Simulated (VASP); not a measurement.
A run of VASP 6.6.1:

File INCAR:

```
SYSTEM = Ca7Ti8O23
ALGO = Normal
EDIFF = 1E-6
ENCUT = 520
GGA = PS
GGA_COMPAT = .False.
ISIF = 2
ISMEAR = -1
ISYM = 0
LASPH = .True.
LCHARG = .False.
LREAL = Auto
LWAVE = .False.
NBANDS = 177
NELM = 120
PREC = Accurate
SIGMA = 0.05
```

File KPOINTS:

```
Automatic mesh
0
Gamma
  1 1 1
  0.25 0.25 0.25
```

Contents of POSCAR:

```
Ca7Ti8O23
1.0
    7.6826140000      0.0000000000      0.0000000000
    0.0000000000      7.6826140000      0.0000000000
    0.0000000000      0.0000000000      7.6826140000
Ca Ti O
7 8 23
Direct
    0.9750060000      0.9957750000      0.9769170000
    0.9732660000      0.9958920000      0.4719100000
    0.9928020000      0.4929890000      0.9947020000
    0.9872000000      0.5005270000      0.4765640000
    0.4976840000      0.9960730000      0.9901990000
    0.4937370000      0.9610560000      0.4991180000
    0.5121340000      0.5294770000      0.0034470000
    0.2468240000      0.2475260000      0.2675960000
    0.2447430000      0.2497560000      0.7354810000
    0.2449450000      0.7490180000      0.2493690000
    0.2471280000      0.7391040000      0.7604760000
    0.7279610000      0.2501740000      0.2294030000
    0.7438880000      0.2467270000      0.7301390000
    0.7388500000      0.7465570000      0.2502810000
    0.7474400000      0.7407640000      0.7434490000
    0.2041640000      0.2421760000      0.5020950000
    0.3019620000      0.7536730000      0.0159950000
    0.2198220000      0.7727390000      0.5195900000
    0.7452050000      0.2075360000      0.9946810000
    0.7926170000      0.2742170000      0.4916400000
    0.7208730000      0.7859320000      0.0070680000
    0.7996330000      0.7322010000      0.5041600000
    0.0235640000      0.2149610000      0.1925260000
    0.0099250000      0.2800450000      0.7830850000
    0.0066010000      0.8006030000      0.2270470000
    0.0085570000      0.7292830000      0.8035800000
    0.4866390000      0.2882630000      0.1914350000
    0.5021900000      0.2143970000      0.7339200000
    0.5069310000      0.7235670000      0.2887350000
    0.5065060000      0.7834110000      0.7366090000
    0.3034070000      0.0099270000      0.2589510000
    0.2357580000      0.0187410000      0.8123330000
    0.2047470000      0.5026820000      0.2480280000
    0.2781670000      0.4918100000      0.8034860000
    0.7150220000      0.0094070000      0.2900280000
    0.7910930000      0.0013490000      0.7186490000
    0.7881250000      0.5008450000      0.2163720000
    0.7368510000      0.5013310000      0.7911580000
```

Potentials or basis: VASP PAW PBE potentials, release 64 (Ca_sv, Ti_sv, O).

Launch:

```console
$ cat potpaw_PBE.64/Ca_sv/POTCAR potpaw_PBE.64/Ti_sv/POTCAR potpaw_PBE.64/O/POTCAR > POTCAR
$ mpirun -np 1 vasp_std > vasp.out
```

Hardware: 1 thread of Intel Xeon 8259CL, on a shared host.

Q: How long does it take, and how much memory?

A: It took 55 min on 1 thread of Intel Xeon 8259CL (shared host), peak memory 0.61 GiB. Counts: scf iterations 20, k points 4.
